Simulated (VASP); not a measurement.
Set up this calculation in VASP 6.6.1, as the native input.

```yaml
Task: relaxation of cell and atoms
Functional: PBEsol
Potentials_or_basis: VASP PAW PBE potentials, release 64 (Lu, H)
Cutoff: 600 eV
k_mesh: 8 × 8 × 8
Occupations: gaussian, width 0.1 eV
Spin: no spin polarisation
Dipole_correction: no
Further_INCAR_settings: ALGO = Normal; EDIFF = 1e-06; IBRION = 2; EDIFFG = -0.05; NSW = 100; ISIF = 3
```

The structure of LuH2 lies in POSCAR:

```
LuH2
1.0
   -0.0238549614      2.5238789794      2.5135086824
    2.4950407250     -0.0017829066      2.5153004510
    2.5443274039      2.4941840457     -0.0104257926
Lu H
1 2
Direct
   -0.0253166252      0.0260991445      0.0142074489
    0.2357614893      0.2642877594      0.2454285041
    0.7412238119      0.7830398402      0.7169389307
```

These files were run (other wordings do the same):

INCAR

```
PREC = Accurate
ENCUT = 600
EDIFF = 1E-6
ISMEAR = 0
SIGMA = 0.1
LREAL = F
LASPH = T
NELM = 100
ALGO = Normal
ISIF = 3
LWAVE = F
LCHARG = F
GGA = PS
IBRION = 2
NSW = 100
EDIFFG = -0.05
```

KPOINTS

```
regular mesh
0
Gamma
  8 8 8
```

Potentials or basis: VASP PAW PBE potentials, release 64 (Lu, H).

Run with:

```sh
$ cat potpaw_PBE.64/Lu/POTCAR potpaw_PBE.64/H/POTCAR > POTCAR
$ mpirun -np 1 vasp_std > vasp.out
```

Results of the run:

```
Relaxed volume                        : 10.22 Å³/atom
Relaxed cell                          : a = 3.511 Å, b = 3.512 Å, c = 3.512 Å, α = 59.94°, β = 60.14°, γ = 60.01°
Space group after relaxing (to 0.1 Å) : Fm-3m (No. 225)
Energy gained by relaxing             : 22.5 meV/atom
Ionic steps                           : 11
Pressure after relaxing               : -0.1 GPa
Largest force after relaxing          : 0.022 eV/Å
Band gap on the k mesh                : zero (an odd number of electrons rules out a gap without spin polarisation)
```

Caveat: the PAW data sets were made with another functional, which shifts forces and pressure a little; spin-orbit coupling is left out, which moves the levels of the heavy elements; the relaxation stopped at a loose force limit of 0.05 eV/Å, so its end isn't a converged minimum.

Run time: 8.6 min on 1 thread of Intel(R) Xeon(R) 6975P-C (Granite Rapids), with other jobs on the host, peak memory 0.34 GiB.
